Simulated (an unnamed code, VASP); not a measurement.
# Cu in VASP and in the unnamed code

```
Cu
1.0
     2.48755    0.00000    0.00000
     0.00000    3.51792    0.00000
     0.00000    0.00000   20.97510
Cu
5
Direct
  0.00000 0.00000 0.38577
  0.50000 0.50000 0.43916
  0.00000 0.00000 0.50000
  0.50000 0.50000 0.56084
  0.00000 0.00000 0.61423
```

Alike in both runs: functional LDA; k mesh 15 × 10 × 1; occupations fermi-dirac, width 0.08 eV; no spin polarisation.

The unnamed code relaxed the structure, and its values are those at the end. VASP's run is a single point on that final structure, the one shown.

|  | VASP | unnamed code |
| --- | --- | --- |
| version | VASP 6.6.1 | unnamed code |
| potentials or method | VASP PAW LDA potentials, release 64 (Cu) | PAW with the unnamed code's default frozen-core files, scalar-relativistic |
| plane-wave cutoff (eV) | 520 | 420 |
| valence electrons in the cell | 55 | 95 |

```csv
,VASP,unnamed code,unnamed code less VASP
rms of the force components (eV/Å),0.018,0.000,-0.0182
```

LDA's correlation is that of Perdew and Zunger in VASP and of Perdew and Wang (1992) in the unnamed code. VASP's potentials hold 55 valence electrons a cell and the unnamed code's 95, so a difference there can come from the potentials and not from the codes. The unnamed code's warnings: stress scf threshold loose, xc potential rough in thin density.

How long it took:

|  | VASP | unnamed code |
| --- | --- | --- |
| wall time | not given | 154 s |
| run on | 1 core | 2 threads |
| processor | Intel Xeon 6975P-C (Granite Rapids) | Intel Xeon 6975P-C (Granite Rapids) |
| launch command | `mpirun -np 1 vasp_std > vasp.out` | `dft run input.yaml --threads 2 --pin off --max-ram 4096MiB --backend cpu --events-out ev --progress --plain --runs-dir out` |

Each run was timed once on a shared host, so it is rough. The unnamed code's time covers its whole relaxation, of 7 steps. The unnamed code was a development build.
